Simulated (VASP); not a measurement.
A run of VASP 6.6.1:

INCAR

```
PREC = Accurate ; ENCUT = 600
EDIFF = 1E-8 ; ISMEAR = 0
SIGMA = 0.01 ; LREAL = False
LASPH = True ; NELM = 120
ALGO = Normal ; ISIF = 2
LWAVE = False ; LCHARG = False
GGA = PE ; NBANDS = 11
IBRION = 8 ; NSW = 1
LEPSILON = True ; GGA_COMPAT = False
```

KPOINTS

```
Automatic mesh
0
Gamma
  12 12 12
```

The input POSCAR:

```
BN
1.0
    0.0000000000      1.8001629998      1.8001629998
    1.8001629998      0.0000000000      1.8001629998
    1.8001629998      1.8001629998      0.0000000000
B N
1 1
Direct
    0.0000000000      0.0000000000      0.0000000000
    0.2500000000      0.2500000000      0.2500000000
```

Potentials or basis: VASP PAW PBE potentials, release 64 (B, N).

Command:

```bash
$ cat potpaw_PBE.64/B/POTCAR potpaw_PBE.64/N/POTCAR > POTCAR
$ mpirun -np 1 vasp_std > vasp.out
```

Hardware: 1 thread of Intel(R) Xeon(R) Processor (Emerald Rapids) (shared host).

Question: How long does it take, and how much memory?

Answer: Run time: 2.6 min on 1 thread of Intel(R) Xeon(R) Processor (Emerald Rapids) (shared host), peak memory 0.22 GiB. Counts: scf iterations 104, k points 72.
